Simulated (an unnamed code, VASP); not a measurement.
BN: VASP beside the unnamed code

```
B N
1.0
     2.50500    0.00000    0.00000
    -1.25250    2.16939    0.00000
     0.00000    0.00000   28.00000
B N
1 1
Direct
  0.33333 0.66667 0.50255
  0.66667 0.33333 0.49745
```

Alike in both runs: task single point; functional r2SCAN; k mesh 12 × 12 × 1; occupations gaussian, width 0.02 eV; no spin polarisation.

|  | VASP | unnamed code |
| --- | --- | --- |
| version | VASP 6.6.1 | unnamed code |
| potentials or method | VASP PAW PBE potentials, release 64 (B, N), cutoff 580 eV | scalar-relativistic, plane waves, PAW |
| valence electrons in the cell | 8 | 8 |

The unnamed code gave:

| Property | Result |
| --- | --- |
| gap on the k mesh at the Fermi level (eV) | 4.83 |
| least direct gap on the mesh (eV) | 5.20 |
| rms of the force components (eV/Å) | 1.275 |

What did VASP give for the same quantities?

gap on the k mesh at the Fermi level (eV): 4.82; least direct gap on the mesh (eV): 5.25; rms of the force components (eV/Å): 1.276.

VASP's potentials were made for PBE, not for r2SCAN. Atom by atom the forces differ by 0.001 eV/Å (rms over components). With one functional, cell and mesh, what is left measures potentials, basis and numerics.

Cost of the runs:

- unnamed code: 3 s of wall time on 4 threads of an Arm Neoverse V1, started by `dft run input.yaml --threads 4 --pin off --max-ram 12288MiB --backend cpu --events-out ev --progress --plain --runs-dir out`.

Each time is that of a single run on a host shared with other jobs, which can slow it. A run may also have computed things that aren't shown. The unnamed code was a development build. These times show the scale of the cost.
